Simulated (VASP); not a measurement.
# BaF2 (Fm-3m) in VASP: further runs

Runs on BaF2. Level: PBEsol. Tasks: elastic constants.

Program: VASP 6.6.1. These are calculated values, not measurements. Logs are shortened: lines on timing, memory, paths and dates and some standing lists are left out, and cuts for length are marked.

## (1) The cell of the first run

It takes space group Fm-3m (No. 225, cubic). The conventional cell has a = 5.811 Å, b = 5.811 Å, c = 5.811 Å, α = 90.00°, β = 90.00°, γ = 90.00°. Ba (site symmetry m-3m) has 8 F at 2.52 Å within 3.3 Å. F (site symmetry -43m) has 4 Ba at 2.52 Å and 6 F at 2.91 Å within 3.3 Å.

## (2) Elastic constants, PBEsol

INCAR

```
SYSTEM = BaF2
PREC = Accurate ; ENCUT = 600
EDIFF = 1E-8 ; ISMEAR = 0
SIGMA = 0.01 ; LREAL = .False.
LASPH = .True. ; NELM = 120
ALGO = Normal ; ISIF = 3
LWAVE = .False. ; LCHARG = .False.
GGA = PS ; IBRION = 6
NFREE = 2 ; POTIM = 0.015
NSW = 1 ; GGA_COMPAT = .False.
```

KPOINTS

```
Automatic mesh
0
Gamma
  6 6 6
  0 0 0
```

POSCAR

```
BaF2
1.0
    0.0000000000      2.9055456111      2.9055456111
    2.9055456111      0.0000000000      2.9055456111
    2.9055456111      2.9055456111      0.0000000000
Ba F
1 2
Direct
    0.0000000000      0.0000000000      0.0000000000
    0.2500000000      0.2500000000      0.2500000000
    0.7500000000      0.7500000000      0.7500000000
```

Potentials or basis: VASP PAW PBE potentials, release 64 (Ba_sv, F).

Command:

```console
$ cat potpaw_PBE.64/Ba_sv/POTCAR potpaw_PBE.64/F/POTCAR > POTCAR
$ mpirun -np 1 vasp_std > vasp.out
```

OUTCAR:

```text
SYSTEM = BaF2
   PREC = Accurate
   ENCUT = 600
   EDIFF = 1E-8
   ISMEAR = 0
   LREAL = .False.
   LASPH = .True.
   NELM = 120
   ISIF = 3
   GGA = PS
   IBRION = 6
   NFREE = 2
   POTIM = 0.015
   NSW = 1

 ion  position               nearest neighbor table
   1  0.000  0.000  0.000-   3 2.52   3 2.52   3 2.52   2 2.52   3 2.52   2 2.52   2 2.52   2 2.52

   2  0.250  0.250  0.250-   1 2.52   1 2.52   1 2.52   1 2.52
   3  0.750  0.750  0.750-   1 2.52   1 2.52   1 2.52   1 2.52

  LATTYP: Found a face centered cubic cell.
 ALAT       =     5.8110912222

  Lattice vectors:

 A1 = (   0.0000000000,   2.9055456111,   2.9055456111)
 A2 = (   2.9055456111,   0.0000000000,   2.9055456111)
 A3 = (   2.9055456111,   2.9055456111,   0.0000000000)

Analysis of symmetry for initial positions (statically):
=====================================================================
 Subroutine PRICEL returns:
 Original cell was already a primitive cell.

 Routine SETGRP: Setting up the symmetry group for a
 face centered cubic supercell.

 Subroutine GETGRP returns: Found 48 space group operations
 (whereof 48 operations were pure point group operations)
 out of a pool of 48 trial point group operations.

The static configuration has the point symmetry O_h .

Analysis of symmetry for dynamics (positions and initial velocities):
=====================================================================
 Subroutine PRICEL returns:
 Original cell was already a primitive cell.

 Routine SETGRP: Setting up the symmetry group for a
 face centered cubic supercell.

 Subroutine GETGRP returns: Found 48 space group operations
 (whereof 48 operations were pure point group operations)
 out of a pool of 48 trial point group operations.

The dynamic configuration has the point symmetry O_h .

 Subroutine INISYM returns: Found 48 space group operations
 (whereof 48 operations are pure point group operations),
 and found     1 'primitive' translations

----------------------------------------------------------------------------------------

                                     Primitive cell

  volume of cell :      49.0584

  direct lattice vectors                    reciprocal lattice vectors
     0.000000000  2.905545611  2.905545611    -0.172084719  0.172084719  0.172084719
     2.905545611  0.000000000  2.905545611     0.172084719 -0.172084719  0.172084719
     2.905545611  2.905545611  0.000000000     0.172084719  0.172084719 -0.172084719

  length of vectors
     4.109062009  4.109062009  4.109062009     0.298059476  0.298059476  0.298059476

  position of ions in fractional coordinates (direct lattice)
     0.000000000  0.000000000  0.000000000
     0.250000000  0.250000000  0.250000000
     0.750000000  0.750000000  0.750000000

  ion indices of the primitive-cell ions
   primitive index   ion index
                 1           1
                 2           2
                 3           3

----------------------------------------------------------------------------------------

 KPOINTS: Automatic mesh

Automatic generation of k-mesh.
 Grid dimensions read from file:
 generate k-points for:    6    6    6

[... 101 lines left out ...]
  ---------------------------------------------------
  free energy    TOTEN  =       -17.17445609 eV

  energy without entropy =      -17.17445609  energy(sigma->0) =      -17.17445609

------------------------ aborting loop because EDIFF is reached ----------------------------------------

  FORCE on cell =-STRESS in cart. coord.  units (eV):
  Direction    XX          YY          ZZ          XY          YZ          ZX
  --------------------------------------------------------------------------------------
  -------------------------------------------------------------------------------------
  Total        5.3826486      5.3826486      5.3826486      0.0000000     -0.0000000     -0.0000000
  in kB      175.7897393    175.7897393    175.7897393      0.0000000     -0.0000000     -0.0000000
  external PRESSURE =     175.7897393 kB  Pullay stress =       0.0000000 kB
[... 92 lines left out ...]
  FREE ENERGIE OF THE ION-ELECTRON SYSTEM (eV)
  ---------------------------------------------------
  free  energy   TOTEN  =       -17.0880573430 eV

  energy  without entropy=      -17.0880573430  energy(sigma->0) =      -17.08805734

[... ionic steps 4 to 14 ...]

--------------------------------------- Ionic step       15  -------------------------------------------

 number of electron      24.0000004 magnetization

------------------------ aborting loop because EDIFF is reached ----------------------------------------
[... 69 lines left out ...]
--------------------------------------- Ionic step       17  -------------------------------------------

 number of electron      24.0000002 magnetization

 Free energy of the ion-electron system (eV)
  ---------------------------------------------------
  ext. energy  EPLUGINS =         0.00000000
  ---------------------------------------------------
  free energy    TOTEN  =       -17.17376176 eV

  energy without entropy =      -17.17376176  energy(sigma->0) =      -17.17376176

 E-fermi :  -1.1299     XC(G=0):  -9.8771

 val. band max:       -1.2263043555   @ k =   0.5000   0.3333   0.1667
 cond. band min:       6.1579644838   @ k =   0.0000   0.5000   0.5000
 fundamental gap:      7.3842688393
 Fermi energy:        -1.1299246667

 k-point     1 :       0.0000    0.0000    0.0000
  band No.  band energies     occupation
      1     -24.1880      2.00000
      2     -20.4523      2.00000
      3     -19.8956      2.00000
      4      -8.5114      2.00000
      5      -8.5018      2.00000
      6      -8.4932      2.00000
[... 433 lines left out ...]
      3     -20.5507      2.00000
      4      -9.0013      2.00000
      5      -8.9862      2.00000
      6      -8.6470      2.00000
[... 8 lines left out ...]
     15       9.2712      0.00000
     16      10.1677      0.00000

 [... further k-points ...]

------------------------ aborting loop because EDIFF is reached ----------------------------------------

  FORCE on cell =-STRESS in cart. coord.  units (eV):
  Direction    XX          YY          ZZ          XY          YZ          ZX
  --------------------------------------------------------------------------------------
  -------------------------------------------------------------------------------------
  Total        5.3847523      5.3857491      5.3857491      0.0000000      0.1301922      0.0000000
  in kB      175.8584433    175.8909966    175.8909966      0.0000000      4.2518937      0.0000000
  external PRESSURE =     175.8801455 kB  Pullay stress =       0.0000000 kB
[... 18 lines left out ...]
  FREE ENERGIE OF THE ION-ELECTRON SYSTEM (eV)
  ---------------------------------------------------
  free  energy   TOTEN  =       -17.1737617551 eV

  energy  without entropy=      -17.1737617551  energy(sigma->0) =      -17.17376176

 INTERNAL STRAIN TENSORS FROM STRAINED CELLS
 ============================================

 INTERNAL STRAIN TENSOR FOR ION    1 for displacements in x,y,z  (eV/Angst):
          X           Y           Z          XY          YZ          ZX
  --------------------------------------------------------------------------------
  x    -0.00000    -0.00000    -0.00000     0.00000     0.00000     0.00000
  y    -0.00000     0.00000     0.00000     0.00000     0.00000    -0.00000
  z    -0.00000     0.00000    -0.00000     0.00000     0.00000    -0.00000

 INTERNAL STRAIN TENSORS FROM DISPLACED ATOMS
 ============================================

 INTERNAL STRAIN TENSOR FOR ION    1 for displacements in x,y,z  (eV/Angst):
          X           Y           Z          XY          YZ          ZX
  --------------------------------------------------------------------------------
  x     0.00000     0.00000     0.00000     0.00000     0.00000     0.00000
  y     0.00000     0.00000     0.00000     0.00000     0.00000     0.00000
  z     0.00000     0.00000     0.00000     0.00000     0.00000     0.00000

 INTERNAL STRAIN TENSOR FOR ION    3 for displacements in x,y,z  (eV/Angst):
          X           Y           Z          XY          YZ          ZX
  --------------------------------------------------------------------------------
  x    -0.00000    -0.00000    -0.00000     0.00000     8.68469     0.00000
  y     0.00000    -0.00000     0.00000     0.00000     0.00000     8.68469
  z     0.00000     0.00000    -0.00000     8.68469     0.00000     0.00000

 Eigenvectors and eigenvalues of the dynamical matrix
 ----------------------------------------------------

   1 f  =   10.047605 THz    63.130961 2PiTHz  335.152012 cm-1    41.553535 meV
             X         Y         Z           dx          dy          dz
      0.000000  0.000000  0.000000     0.000000   -0.000000    0.000000
      1.452773  1.452773  1.452773     0.066337   -0.117195   -0.694165
      4.358318  4.358318  4.358318    -0.066337    0.117195    0.694165
[... 43 lines left out ...]
   9 f/i=    0.003118 THz     0.019589 2PiTHz    0.103993 cm-1     0.012893 meV
             X         Y         Z           dx          dy          dz
      0.000000  0.000000  0.000000    -0.713022   -0.411338   -0.325547
      1.452773  1.452773  1.452773    -0.264969   -0.152859   -0.120978
      4.358318  4.358318  4.358318    -0.264969   -0.152859   -0.120978

--------------------------------------------------------------------------------------------------------

 ELASTIC MODULI CONTR FROM IONIC RELAXATION (kBar)
 Direction    XX          YY          ZZ          XY          YZ          ZX
 --------------------------------------------------------------------------------
 XX          -0.0000     -0.0000     -0.0000     -0.0000      0.0000     -0.0000
 YY          -0.0000     -0.0000     -0.0000     -0.0000      0.0000      0.0000
 ZZ          -0.0000     -0.0000     -0.0000      0.0000      0.0000     -0.0000
 XY          -0.0000     -0.0000      0.0000   -627.7765      0.0000      0.0000
 YZ           0.0000      0.0000      0.0000      0.0000   -627.7765      0.0000
 ZX          -0.0000      0.0000     -0.0000      0.0000      0.0000   -627.7765
 --------------------------------------------------------------------------------

 TOTAL ELASTIC MODULI (kBar)
 Direction    XX          YY          ZZ          XY          YZ          ZX
 --------------------------------------------------------------------------------
 XX        1443.8141   1083.5531   1083.5531     -0.0000      0.0000     -0.0000
 YY        1083.5531   1443.8141   1083.5531     -0.0000      0.0000      0.0000
 ZZ        1083.5531   1083.5531   1443.8141      0.0000      0.0000     -0.0000
 XY          -0.0000     -0.0000      0.0000    229.8536      0.0000      0.0000
 YZ           0.0000      0.0000      0.0000      0.0000    229.8536      0.0000
 ZX          -0.0000      0.0000     -0.0000      0.0000      0.0000    229.8536
 --------------------------------------------------------------------------------
```

Run time: 3.7 min. Hardware: 1 thread of Intel Xeon 6975P-C (Granite Rapids), shared host; peak memory 0.29 GiB.

Results:

```
Elastic constants C11, C12, C44                         : 162, 126, 23 GPa
Voigt bulk modulus                                      : 138 GPa
Highest phonon frequency at Γ, LO-TO splitting left out : 335 cm⁻¹
```

Phonon frequencies in cm⁻¹ (negative: imaginary):
```
              q point                    frequencies
(0.000, 0.000, 0.000)  0 0 0 286 286 286 335 335 335
```

Elastic tensor in Voigt notation (GPa, in the Cartesian axes of the cell as first typed):
```
162 126 126   0   0   0
126 162 126   0   0   0
126 126 162   0   0   0
  0   0   0  23   0   0
  0   0   0   0  23   0
  0   0   0   0   0  23
```

Clamped-ion elastic tensor (GPa):
```
162 126 126   0   0   0
126 162 126   0   0   0
126 126 162   0   0   0
  0   0   0  86   0   0
  0   0   0   0  86   0
  0   0   0   0   0  86
```

Note on the elastic constants: the cell is under a pressure of 17.6 GPa, the mean of the first three numbers on OUTCAR's first "in kB" line. VASP's IBRION = 6 tables leave the pressure out of the nine constants of the upper-left block (C11, C12, …, C33). This is a convention, and it matters only for a stressed cell: the moduli and the test of stability need the slopes of stress against strain, which include it. So 17.6 GPa was added to those nine, and the others, such as C44, are unchanged. That makes C11 162 GPa in place of 144, and the Voigt bulk modulus 138 GPa in place of 120. The table in the OUTCAR excerpt is as VASP printed it.

Caveat: the cell is under stress, which shifts elastic constants; the PAW data sets were made with another functional, which shifts forces and pressure a little; spin-orbit coupling is left out, which moves the levels of the heavy elements.

## (3) Elastic constants, PBEsol

This run uses another cell than the first one, of 17.07 Å³/atom.

INCAR

```
  PREC = Accurate
  ENCUT = 600
  EDIFF = 1E-8
  ISMEAR = 0
  SIGMA = 0.01
  LREAL = False
  LASPH = True
  NELM = 120
  ALGO = Normal
  ISIF = 3
  LWAVE = False
  LCHARG = False
  GGA = PS
  NBANDS = 19
  IBRION = 6
  NFREE = 2
  POTIM = 0.015
  NSW = 1
  GGA_COMPAT = False
```

KPOINTS

```
Automatic mesh
0
Gamma
  6 6 6
```

POSCAR

```
BaF2
1.0
    0.0000000000      2.9474809104      2.9474809104
    2.9474809104      0.0000000000      2.9474809104
    2.9474809104      2.9474809104      0.0000000000
Ba F
1 2
Direct
    0.0000000000      0.0000000000      0.0000000000
    0.2500000000      0.2500000000      0.2500000000
    0.7500000000      0.7500000000      0.7500000000
```

Potentials or basis: VASP PAW PBE potentials, release 64 (Ba_sv, F).

Command:

```console
$ cat potpaw_PBE.64/Ba_sv/POTCAR potpaw_PBE.64/F/POTCAR > POTCAR
$ mpirun -np 1 vasp_std > vasp.out
```

Wall time 4.7 min (1 thread of Intel Xeon 6975P-C (Granite Rapids), shared host); peak memory 0.31 GiB.

The run converged. Its results:

| Property | Result |
| --- | --- |
| Elastic constants C11, C12, C44 | 142, 101, 26 GPa |
| Voigt bulk modulus | 115 GPa |
| Highest phonon frequency at Γ, LO-TO splitting left out | 313 cm⁻¹ |

Phonon frequencies in cm⁻¹ (negative: imaginary):
```csv
q point,frequencies
"(0.000, 0.000, 0.000)",0 0 0 262 262 262 313 313 313
```

Elastic tensor in Voigt notation (GPa, in the Cartesian axes of the cell as first typed):
```
142 101 101   0   0   0
101 142 101   0   0   0
101 101 142   0   0   0
  0   0   0  26   0   0
  0   0   0   0  26   0
  0   0   0   0   0  26
```

Clamped-ion elastic tensor (GPa):
```
142 101 101   0   0   0
101 142 101   0   0   0
101 101 142   0   0   0
  0   0   0  72   0   0
  0   0   0   0  72   0
  0   0   0   0   0  72
```

Note on the elastic constants: here the cell is under a pressure of 12.1 GPa, so 12.1 GPa was added to the nine constants of the upper-left block (C11, C12, …, C33). That makes C11 142 GPa in place of 130, and the Voigt bulk modulus 115 GPa in place of 103.

Caveat: the cell is under stress, which shifts elastic constants; the PAW data sets were made with another functional, which shifts forces and pressure a little; spin-orbit coupling is left out, which moves the levels of the heavy elements.

## (4) Elastic constants, PBEsol

This run uses another cell than the first one, of 17.59 Å³/atom.

INCAR

```
SYSTEM = BaF2
ALGO     = Normal         ! electronic algorithm
EDIFF    = 1E-8           ! SCF threshold, eV
ENCUT    = 600            ! plane-wave cutoff, eV
GGA      = PS             ! functional
GGA_COMPAT= .False.      
IBRION   = 6              ! ionic algorithm
ISIF     = 3              ! what is computed and relaxed
ISMEAR   = 0              ! smearing method
LASPH    = .True.         ! aspherical terms in the spheres
LCHARG   = .False.        ! write CHGCAR
LREAL    = .False.        ! projectors in reciprocal space
LWAVE    = .False.        ! write WAVECAR
NELM     = 120            ! most SCF steps
NFREE    = 2            
NSW      = 1              ! ionic steps
POTIM    = 0.015          ! step
PREC     = Accurate       ! precision mode
SIGMA    = 0.01           ! smearing width, eV
```

KPOINTS

```
k-points
0
Gamma
  6 6 6
  0 0 0
```

POSCAR

```
BaF2
1.0
    0.0000000000      2.9771511247      2.9771511247
    2.9771511247      0.0000000000      2.9771511247
    2.9771511247      2.9771511247      0.0000000000
Ba F
1 2
Direct
    0.0000000000      0.0000000000      0.0000000000
    0.2500000000      0.2500000000      0.2500000000
    0.7500000000      0.7500000000      0.7500000000
```

Potentials or basis: VASP PAW PBE potentials, release 64 (Ba_sv, F).

Command:

```console
$ cat potpaw_PBE.64/Ba_sv/POTCAR potpaw_PBE.64/F/POTCAR > POTCAR
$ mpirun -np 1 vasp_std > vasp.out
```

OUTCAR:

```text
SYSTEM = BaF2
   EDIFF = 1E-8
   ENCUT = 600
   GGA = PS
   IBRION = 6
   ISIF = 3
   ISMEAR = 0
   LASPH = .True.
   LREAL = .False.
   NELM = 120
   NFREE = 2
   NSW = 1
   POTIM = 0.015
   PREC = Accurate

 ion  position               nearest neighbor table
[... 910 lines left out ...]
      0.000000  0.000000  0.000000     0.000000    0.000000    0.000000
      1.488576  1.488576  1.488576     0.707105   -0.001684   -0.000000
      4.465727  4.465727  4.465727    -0.707105    0.001684   -0.000000
[... 43 lines left out ...]
   9 f/i=    0.000026 THz     0.000165 2PiTHz    0.000875 cm-1     0.000109 meV
             X         Y         Z           dx          dy          dz
      0.000000  0.000000  0.000000    -0.243114   -0.824900   -0.209075
      1.488576  1.488576  1.488576    -0.090425   -0.306818   -0.077765
      4.465727  4.465727  4.465727    -0.090425   -0.306818   -0.077765

--------------------------------------------------------------------------------------------------------

 ELASTIC MODULI CONTR FROM IONIC RELAXATION (kBar)
 Direction    XX          YY          ZZ          XY          YZ          ZX
 --------------------------------------------------------------------------------
 XX          -0.0000     -0.0000     -0.0000     -0.0000     -0.0000     -0.0000
 YY          -0.0000     -0.0000      0.0000     -0.0000     -0.0000      0.0000
 ZZ          -0.0000      0.0000     -0.0000     -0.0000     -0.0000     -0.0000
 XY          -0.0000     -0.0000     -0.0000   -360.2699     -0.0000      0.0000
 YZ          -0.0000     -0.0000     -0.0000     -0.0000   -360.2699     -0.0000
 ZX          -0.0000      0.0000     -0.0000      0.0000     -0.0000   -360.2699
 --------------------------------------------------------------------------------

 TOTAL ELASTIC MODULI (kBar)
 Direction    XX          YY          ZZ          XY          YZ          ZX
 --------------------------------------------------------------------------------
 XX        1213.3245    777.6314    777.6314     -0.0000     -0.0000     -0.0000
 YY         777.6314   1213.3245    777.6314     -0.0000     -0.0000      0.0000
 ZZ         777.6314    777.6314   1213.3245     -0.0000     -0.0000     -0.0000
 XY          -0.0000     -0.0000     -0.0000    267.0751     -0.0000      0.0000
 YZ          -0.0000     -0.0000     -0.0000     -0.0000    267.0751     -0.0000
 ZX          -0.0000      0.0000     -0.0000      0.0000     -0.0000    267.0751
 --------------------------------------------------------------------------------
```

stdout:

```text
POSCAR found type information on POSCAR BaF
 POSCAR found :  2 types and       3 ions
 scaLAPACK will be used
 -----------------------------------------------------------------------------
|                                                                             |
|                                                                             |
|     You enforced a specific xc type in the INCAR file but a different       |
|     I HOPE YOU KNOW WHAT YOU ARE DOING!                                     |
[... 32 lines left out ...]
 Finite differences progress:
 bond charge predicted
 Finite differences progress:
 bond charge predicted
 Finite differences progress:
 bond charge predicted
 Finite differences progress:
 bond charge predicted
 Finite differences progress:
 bond charge predicted
 Finite differences progress:
 bond charge predicted
 Finite differences progress:
```

It took 3.9 min on 1 thread of Intel Xeon 6975P-C (Granite Rapids), shared host; peak memory 0.29 GiB.

Results:

* Elastic constants C11, C12, C44: 130, 87, 27 GPa
* Voigt bulk modulus: 101 GPa
* Highest phonon frequency at Γ, LO-TO splitting left out: 298 cm⁻¹

Phonon frequencies in cm⁻¹ (negative: imaginary):
| q point | frequencies |
| --- | --- |
| (0.000, 0.000, 0.000) | 0 0 0 245 245 245 298 298 298 |

Elastic tensor in Voigt notation (GPa, in the Cartesian axes of the cell as first typed):
```
130  87  87   0   0   0
 87 130  87   0   0   0
 87  87 130   0   0   0
  0   0   0  27   0   0
  0   0   0   0  27   0
  0   0   0   0   0  27
```

Clamped-ion elastic tensor (GPa):
```
130  87  87   0   0   0
 87 130  87   0   0   0
 87  87 130   0   0   0
  0   0   0  63   0   0
  0   0   0   0  63   0
  0   0   0   0   0  63
```

Note on the elastic constants: here the cell is under a pressure of 8.8 GPa, so 8.8 GPa was added to the nine constants of the upper-left block (C11, C12, …, C33). That makes C11 130 GPa in place of 121, and the Voigt bulk modulus 101 GPa in place of 92. The table in the OUTCAR excerpt is as VASP printed it.

Caveat: the cell is under stress, which shifts elastic constants; the PAW data sets were made with another functional, which shifts forces and pressure a little; spin-orbit coupling is left out, which moves the levels of the heavy elements.
